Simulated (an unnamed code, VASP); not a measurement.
# One calculation of SnO, two programs

```xyz
8
Lattice="3.8202 0.0000 0.0000 0.0000 3.8202 0.0000 0.0000 0.0000 22.2261" Properties=species:S:1:pos:R:3 pbc="T T T"
Sn    1.9101    0.0000    4.5000
Sn    0.0000    1.9101    6.8630
Sn    1.4326    3.3426   11.5630
Sn   -0.4775    5.2527   13.9261
O     0.0000    0.0000    5.6815
O     1.9101    1.9101    5.6815
O    -0.4775    3.3426   12.7446
O     1.4326    5.2527   12.7446
```

Alike in both runs: task single point; functional PBE; dispersion D3(BJ); k mesh 7 × 7 × 1; occupations gaussian, width 0.05 eV; no spin polarisation.

```csv
,VASP,unnamed code
version,VASP 6.6.1,unnamed code
potentials or method,"VASP PAW PBE potentials, release 64 (Sn_d, O)","scalar-relativistic, plane waves, PAW"
plane-wave cutoff (eV),520,420
valence electrons in the cell,80,80
```

VASP gave:

* gap on the k mesh at the Fermi level (eV): 2.66
* least direct gap on the mesh (eV): 2.68
* rms of the force components (eV/Å): 0.053

**Question.** Which values does the unnamed code return?

**Answer.** gap on the k mesh at the Fermi level (eV): 2.70; least direct gap on the mesh (eV): 2.72; rms of the force components (eV/Å): 0.019.

How long it took:

- unnamed code: 5.5 s of wall time on 2 threads of an AMD EPYC 9R45 (Zen 5), started by `dft run input.yaml --threads 2 --pin off --max-ram 6144MiB --backend cpu --events-out ev --progress --plain --runs-dir out`.

Each run was timed once on a shared host, so it is rough. A run may also have computed things that aren't shown. The unnamed code was a development build.
